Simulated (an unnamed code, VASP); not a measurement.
Two plane-wave programs on CuI

The input POSCAR:

```
CuI
1.0
    0.0000000000      2.8340181907      3.2487760401
    2.8340181907      0.0000000000      3.2487760401
    2.8340181907      2.8340181907      0.0000000000
Cu I
1 1
Direct
    0.0000000000      0.0000000000      0.0000000000
    0.2500000000      0.2500000000      0.2500000000
```

INCAR.step1

```
SYSTEM = CuI
  PREC = Accurate
  ENCUT = 520
  ISMEAR = 0
  SIGMA = 0.01
  LREAL = .FALSE.
  LASPH = .TRUE.
  NELM = 100
  NBANDS = 16
  GGA = PE
  ALGO = Normal
  EDIFF = 1E-4
  LWAVE = .TRUE.
  LCHARG = .FALSE.
```

Contents of INCAR.step2:

```
SYSTEM = CuI
  PREC = Accurate
  ENCUT = 520
  EDIFF = 1E-6
  ISMEAR = 0
  SIGMA = 0.01
  LREAL = .FALSE.
  LASPH = .TRUE.
  NELM = 100
  ALGO = Normal
  ISIF = 2
  LWAVE = .FALSE.
  LCHARG = .FALSE.
  METAGGA = R2SCAN
  LMIXTAU = .TRUE.
  NBANDS = 16
  ISTART = 1
```

KPOINTS

```
regular mesh
0
G
  8 8 8
  0 0 0
```

Input for the unnamed code:

```yaml
crystal:
  lattice:
    - [0.0, 2.8340181907, 3.2487760401]
    - [2.8340181907, 0.0, 3.2487760401]
    - [2.8340181907, 2.8340181907, 0.0]
  atoms:
    - { symbol: Cu, position: [0.0, 0.0, 0.0] }
    - { symbol: I, position: [0.25, 0.25, 0.25] }
kpoints:
  mp_grid: { grid: [8, 8, 8] }
  band_path:
    path:
      - [0.0, 0.0, 0.0]
      - [-0.5, -0.5, 0.0]
      - [-0.375, -0.375, 0.25]
      - [-0.375, 0.0, 0.375]
      - [0.0, 0.0, 0.5]
      - [-0.5, -0.25, 0.25]
    npoints: 1
hamiltonian:
  xc: r2scan
scf:
  occupations: { method: fixed }
  n_extra_bands: 4
output:
  forces: true
  stress: true
  eigenvalues: true
```

Change from the starting cell: epitaxial_xy strain -5.9%.

Alike in both runs: task single point; functional r2SCAN; k mesh 8 × 8 × 8; no spin polarisation.

|  | VASP | unnamed code |
| --- | --- | --- |
| version | VASP 6.6.1 | unnamed code |
| potentials or method | VASP PAW PBE potentials, release 64 (Cu, I) | plane waves, PAW |
| plane-wave cutoff (eV) | 520 | 500 |
| occupations | gaussian, width 0.01 eV | fixed |
| valence electrons in the cell | 18 | 36 |

```tsv
	VASP	unnamed code	unnamed code less VASP
gap on the k mesh at the Fermi level (eV)	1.69	1.69	-0.006
pressure (GPa)	2.0	2.0	+0.04
traceless stress, the component that is largest in VASP (GPa)	-2.07	-2.07	+0.003
```

VASP's potentials were made for PBE, not for r2SCAN. VASP's potentials hold 18 valence electrons a cell and the unnamed code's 36, so a difference there can come from the potentials and not from the codes.

Neither program's run includes spin-orbit coupling.
